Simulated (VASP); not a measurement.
A run of VASP 6.6.1:

INCAR

```
PREC = Accurate
ENCUT = 420
EDIFF = 1E-8
ISMEAR = -1
SIGMA = 0.05
LREAL = False
LASPH = True
NELM = 120
ALGO = Normal
ISIF = 2
LWAVE = False
LCHARG = False
LEFG = True
NBANDS = 16
GGA_COMPAT = False
```

The input KPOINTS:

```
regular mesh
0
Gamma
  12 12 9
```

POSCAR

```
ZrB2
1.0
    3.1649998255      0.0000000000      0.0000000000
   -1.5824999128      2.7409702519      0.0000000000
    0.0000000000      0.0000000000      3.4144000000
Zr B
1 2
Direct
    0.0000000000      0.0000000000      0.0000000000
    0.3333333333      0.6666666667      0.5000000000
    0.6666666667      0.3333333333      0.5000000000
```

Potentials or basis: VASP PAW LDA potentials, release 64 (Zr_sv, B).

Run with:

```console
$ cat potpaw_LDA.64/Zr_sv/POTCAR potpaw_LDA.64/B/POTCAR > POTCAR
$ mpirun -np 1 vasp_std > vasp.out
```

Hardware: 1 thread of Intel Xeon 8481C (shared host).

Task: How long does it take, and how much memory?

Result: Run time: 34 s on 1 thread of Intel Xeon 8481C (shared host), peak memory 0.15 GiB. Counts: scf iterations 14, k points 95.
